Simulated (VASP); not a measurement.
# WSe2 in VASP: single point with PBEsol+D3(BJ)

Aim: the single point of WSe2 with PBEsol+D3(BJ).

Program: VASP 6.6.1. These are calculated values, not measurements. Logs are shortened: lines on timing, memory, paths and dates and some standing lists are left out, and cuts for length are marked.

### 1 The cell of the first run

The cell holds a slab with vacuum, 3 atoms: a = 3.240 Å, b = 3.240 Å, c = 32.833 Å, α = 90.00°, β = 90.00°, γ = 120.00°.

### 2 Single point, PBEsol+D3(BJ)

INCAR

```
  PREC = Accurate
  ENCUT = 400
  EDIFF = 1E-6
  ISMEAR = 0
  SIGMA = 0.04
  LREAL = F
  LASPH = T
  NELM = 120
  ALGO = Normal
  ISIF = 2
  LWAVE = F
  LCHARG = T
  LDIPOL = T
  IDIPOL = 3
  DIPOL = 0.5 0.5 0.721
  GGA = PS
  IVDW = 12
  LELF = T
  LVHAR = T
  LVACPOTAV = T
  NBANDS = 20
  GGA_COMPAT = F
  NELMDL = -8
```

KPOINTS

```
regular mesh
0
Gamma
  12 12 1
```

POSCAR

```
WSe2
1.0
    3.2404417974      0.0000000000      0.0000000000
   -1.6202208987      2.8063049160      0.0000000000
    0.0000000000      0.0000000000     32.8328012868
Se W
2 1
Direct
    0.3333333333      0.6666666667      0.6695408199
    0.3333333333      0.6666666667      0.7726974326
    1.0000000000      0.0000000000      0.7216418732
```

Potentials or basis: VASP PAW PBE potentials, release 64 (Se, W_sv).

Command:

```
$ cat potpaw_PBE.64/Se/POTCAR potpaw_PBE.64/W_sv/POTCAR > POTCAR
$ mpirun -np 1 vasp_std > vasp.out
```

OUTCAR:

```text
PREC = Accurate
   ENCUT = 400
   EDIFF = 1E-6
   ISMEAR = 0
   LREAL = F
   LASPH = T
   NELM = 120
   ISIF = 2
   GGA = PS
   IVDW = 12
   NELMDL = -8
 IVDW          = 12

 ion  position               nearest neighbor table
   1  0.333  0.667  0.670-   3 2.54   3 2.54   3 2.54
   2  0.333  0.667  0.773-   3 2.51   3 2.51   3 2.51
   3  0.000  0.000  0.722-   2 2.51   2 2.51   2 2.51   1 2.54   1 2.54   1 2.54

  LATTYP: Found a hexagonal cell.
 ALAT       =     3.2404417974
 C/A-ratio  =    10.1321990456

  Lattice vectors:

 A1 = (   3.2404417974,   0.0000000000,   0.0000000000)
 A2 = (  -1.6202208987,   2.8063049160,   0.0000000000)
 A3 = (   0.0000000000,   0.0000000000,  32.8328012868)

Analysis of symmetry for initial positions (statically):
=====================================================================
 Subroutine PRICEL returns:
 Original cell was already a primitive cell.

 Routine SETGRP: Setting up the symmetry group for a
 hexagonal supercell.

 Subroutine GETGRP returns: Found  6 space group operations
 (whereof  6 operations were pure point group operations)
 out of a pool of 24 trial point group operations.

The static configuration has the point symmetry C_3v.

Analysis of symmetry for dynamics (positions and initial velocities):
=====================================================================
 Subroutine PRICEL returns:
 Original cell was already a primitive cell.

 Routine SETGRP: Setting up the symmetry group for a
 hexagonal supercell.

 Subroutine GETGRP returns: Found  6 space group operations
 (whereof  6 operations were pure point group operations)
 out of a pool of 24 trial point group operations.

The dynamic configuration has the point symmetry C_3v.

 Subroutine INISYM returns: Found  6 space group operations
 (whereof  6 operations are pure point group operations),
 and found     1 'primitive' translations

----------------------------------------------------------------------------------------

                                     Primitive cell

  volume of cell :     298.5706

  direct lattice vectors                    reciprocal lattice vectors
     3.240441797  0.000000000  0.000000000     0.308599895  0.178170233  0.000000000
    -1.620220899  2.806304916  0.000000000     0.000000000  0.356340465  0.000000000
     0.000000000  0.000000000 32.832801287     0.000000000  0.000000000  0.030457346

  length of vectors
     3.240441797  3.240441797 32.832801287     0.356340465  0.356340465  0.030457346

  position of ions in fractional coordinates (direct lattice)
     0.333333333  0.666666667  0.669540820
     0.333333333  0.666666667  0.772697433
     0.000000000  0.000000000  0.721641873

  ion indices of the primitive-cell ions
   primitive index   ion index
                 1           1
                 2           2
                 3           3

----------------------------------------------------------------------------------------

 KPOINTS: regular mesh

Automatic generation of k-mesh.
 Grid dimensions read from file:
 generate k-points for:   12   12    1

 Generating k-lattice:

  Cartesian coordinates                     Fractional coordinates (reciprocal lattice)
     0.025716658  0.014847519  0.000000000     0.083333333  0.000000000  0.000000000
     0.000000000  0.029695039  0.000000000     0.000000000  0.083333333  0.000000000
     0.000000000  0.000000000  0.030457346     0.000000000  0.000000000  1.000000000

  Length of vectors
     0.029695039  0.029695039  0.030457346

  Shift w.r.t. Gamma in fractional coordinates (k-lattice)
     0.000000000  0.000000000  0.000000000

 Subroutine IBZKPT returns following result:
 ===========================================

 Found     19 irreducible k-points:

 Following reciprocal coordinates:
            Coordinates               Weight
  0.000000  0.000000  0.000000      1.000000
  0.083333  0.000000  0.000000      6.000000
  0.166667  0.000000  0.000000      6.000000
  0.250000  0.000000  0.000000      6.000000
  0.333333  0.000000  0.000000      6.000000
  0.416667  0.000000  0.000000      6.000000
[... 11 lines left out ...]
  0.333333  0.250000  0.000000     12.000000
  0.333333  0.333333  0.000000      2.000000
   k-points           NKPTS =     19   k-points in BZ     NKDIM =     19   number of bands    NBANDS=     20
   number of dos      NEDOS =    301   number of ions     NIONS =      3
   total plane-waves  NPLWV = 124416
   dimension x,y,z NGX =    24 NGY =   24 NGZ =  216
   dimension x,y,z NGXF=    48 NGYF=   48 NGZF=  432
   ions per type =               2   1
   NGX,Y,Z   is equivalent  to a cutoff of  12.31, 12.31, 10.94 a.u.
   NGXF,Y,Z  is equivalent  to a cutoff of  24.63, 24.63, 21.87 a.u.
 SYSTEM =  unknown system
   PREC   = accura    normal or accurate (medium, high low for compatibility)
   ISTART =      0    job   : 0-new  1-cont  2-samecut
   ICHARG =      2    charge: 1-file 2-atom 10-const
   ISPIN  =      1    spin polarized calculation?
   LNONCOLLINEAR =      F non collinear calculations
   LSORBIT =      F    spin-orbit coupling
   LASPH  =      T    aspherical Exc in radial PAW
   ENCUT  =  400.0 eV  29.40 Ry    5.42 a.u.   5.28  5.28 53.54*2*pi/ulx,y,z
   NELM   =    120;   NELMIN=  2; NELMDL= -8     # of ELM steps
   EDIFF  = 0.1E-05   stopping-criterion for ELM
   LREAL  =      F    real-space projection
   EDIFFG = 0.1E-04   stopping-criterion for IOM
   NSW    =      0    number of steps for IOM
   IBRION =     -1    ionic relax: 0-MD 1-quasi-New 2-CG
   NFREE  =      0    steps in history (QN), initial steepest desc. (CG)
   ISIF   =      2    stress and relaxation
   ISYM   =      2    0-nonsym 1-usesym 2-fastsym
   POTIM  = 0.5000    time-step for ionic-motion
   TEBEG  =    0.0;   TEEND  =   0.0 temperature during run
   PSTRESS=    0.0 pullay stress
   NELECT =      26.0000    total number of electrons
   NUPDOWN=      -1.0000    fix difference up-down
   EMIN   =  10.00;   EMAX   =-10.00  energy-range for DOS
   EFERMI =   0.00;   METHOD = LEGACY
   ISMEAR =     0;   SIGMA  =   0.04  broadening in eV -4-tet -1-fermi 0-gaus
   EFERMI_NEDOS =   21; number of points for ismear=-14 and -15
   IALGO  =     38    algorithm
   IMIX   =      4    mixing-type and parameters
     AMIX     =   0.40;   BMIX     =  1.00
     AMIX_MAG =   1.60;   BMIX_MAG =  1.00
  volume/ion in A,a.u.               =      99.52       671.62
  Fermi-wavevector in a.u.,A,eV,Ry     =   0.725633  1.371247  7.164053  0.526543
  Thomas-Fermi vector in A             =   1.816404
   LORBIT       =      0    0 simple, 1 ext, 2 COOP (PROOUT), +10 PAW based schemes
   GGA     = PS    functional components
   LHFCALC =     F    Hartree Fock is set to
   AEXX    =    0.0000 exact exchange contribution
   IVDW    =    12    specifies the selected vdW correction
   LEPSILON=     F    determine dielectric tensor
   LRPA    =     F    only Hartree local field effects (RPA)
 non-spin polarized calculation
 Gauss-broadening in eV      SIGMA  =   0.04
  energy-cutoff  :      400.00
  volume of cell :      298.57
 maximum number of plane-waves:      5464
 NGX is ok and might be reduce to    24
   NGX = 11   NGY = 11   NGZ =107

 dipolmoment           0.000000      0.000000     -0.000110 electrons x Angstroem

 number of electron      26.0000002 magnetization

 dipolmoment           0.000000      0.000000      0.001502 electrons x Angstroem

 Free energy of the ion-electron system (eV)
  ---------------------------------------------------
  ext. energy  EPLUGINS =         0.00000000
  ---------------------------------------------------
  free energy    TOTEN  =       -23.22060337 eV

  energy without entropy =      -23.22060337  energy(sigma->0) =      -23.22060337

 E-fermi :  -2.6931     XC(G=0):  -2.5143

 val. band max:       -2.8675046992   @ k =   0.3333   0.3333   0.0000
 cond. band min:      -1.2663793857   @ k =   0.1667   0.1667   0.0000
 fundamental gap:      1.6011253135
 Fermi energy:        -2.6930985725

 k-point     1 :       0.0000    0.0000    0.0000
  band No.  band energies     occupation
      1     -76.7935      2.00000
      2     -41.0770      2.00000
      3     -40.8916      2.00000
      4     -40.8916      2.00000
      5     -17.8321      2.00000
      6     -16.5732      2.00000
[... 12 lines left out ...]
     19       1.9068      0.00000
     20       2.2355      0.00000

 k-point     2 :       0.0833    0.0000    0.0000
  band No.  band energies     occupation
      1     -76.7926      2.00000
      2     -41.0734      2.00000
      3     -40.9103      2.00000
      4     -40.8960      2.00000
      5     -17.7203      2.00000
      6     -16.5148      2.00000
[... 12 lines left out ...]
     19       2.0510      0.00000
     20       2.3881      0.00000

 k-point     3 :       0.1667    0.0000    0.0000
  band No.  band energies     occupation
      1     -76.7903      2.00000
      2     -41.0637      2.00000
      3     -40.9611      2.00000
      4     -40.9079      2.00000
      5     -17.3990      2.00000
      6     -16.3473      2.00000
[... 12 lines left out ...]
     19       2.4571      0.00000
     20       2.7938      0.00000

 k-point     4 :       0.2500    0.0000    0.0000
  band No.  band energies     occupation
      1     -76.7870      2.00000
      2     -41.0504      2.00000
      3     -41.0297      2.00000
      4     -40.9241      2.00000
      5     -16.9127      2.00000
      6     -16.0961      2.00000
[... 314 lines left out ...]
 k-point    18 :       0.3333    0.2500    0.0000
  band No.  band energies     occupation
      1     -76.7793      2.00000
      2     -41.1173      2.00000
      3     -41.0356      2.00000
      4     -41.0187      2.00000
      5     -15.4304      2.00000
      6     -15.3225      2.00000
[... 12 lines left out ...]
     19       4.3323      0.00000
     20       5.5918      0.00000

 k-point    19 :       0.3333    0.3333    0.0000
  band No.  band energies     occupation
      1     -76.7789      2.00000
      2     -41.0954      2.00000
      3     -41.0689      2.00000
      4     -41.0169      2.00000
      5     -15.3394      2.00000
      6     -15.2580      2.00000
[... 12 lines left out ...]
     19       3.7512      0.00000
     20       5.8233      0.00000

------------------------ aborting loop because EDIFF is reached ----------------------------------------

 vacuum level on the upper side and lower side of the slab       (xc-potential included)        -0.132        -0.149

 Edisp (eV)   -0.87402

 E8    (eV) :    -0.6098

  FORCE on cell =-STRESS in cart. coord.  units (eV):
  Direction    XX          YY          ZZ          XY          YZ          ZX
  --------------------------------------------------------------------------------------
  -------------------------------------------------------------------------------------
  Total      -0.15212    -0.15212    -0.58045     0.00000     0.00000    -0.00000
  in kB      -0.81632    -0.81632    -3.11480     0.00000     0.00000    -0.00000
  external pressure =       -1.58 kB  Pullay stress =        0.00 kB

 VOLUME and BASIS-vectors are now :
 -----------------------------------------------------------------------------
  energy-cutoff  :      400.00
  volume of cell :      298.57
      direct lattice vectors                 reciprocal lattice vectors
     3.240441797  0.000000000  0.000000000     0.308599895  0.178170233  0.000000000
    -1.620220899  2.806304916  0.000000000     0.000000000  0.356340465  0.000000000
     0.000000000  0.000000000 32.832801287     0.000000000  0.000000000  0.030457346

 POSITION                                       TOTAL-FORCE (eV/Angst)
 -----------------------------------------------------------------------------------
     -0.00000      1.87087     21.98290         0.000000     -0.000000      0.416322
     -0.00000      1.87087     25.36982        -0.000000      0.000000      0.094591
      0.00000      0.00000     23.69352         0.000000     -0.000000     -0.510913
 -----------------------------------------------------------------------------------
    total drift:                                0.000000     -0.000000     -0.000008

  FREE ENERGIE OF THE ION-ELECTRON SYSTEM (eV)
  ---------------------------------------------------
  free  energy   TOTEN  =       -24.0946184197 eV

  energy  without entropy=      -24.0946184197  energy(sigma->0) =      -24.09461842

 vacuum level on the upper side and lower side of the slab         2.240         2.210
```

It took 2.4 min on 1 thread of Intel Xeon 8481C, shared host; peak memory 0.37 GiB.

Results:

* Free energy: -24.0946 eV
* Largest force: 0.511 eV/Å
* Band gap on the k mesh: 1.60 eV (least direct gap 1.84 eV)
* Dispersion energy per atom: -0.291 eV
* Ionisation potential of the upper face: 5.11 eV

Forces on the atoms (eV/Å):
```
Se   0.000  0.000  0.416
Se   0.000  0.000  0.095
W    0.000  0.000 -0.511
```

Caveat: the PAW data sets were made with another functional, which shifts forces and pressure a little; spin-orbit coupling is left out, which moves the levels of the heavy elements.
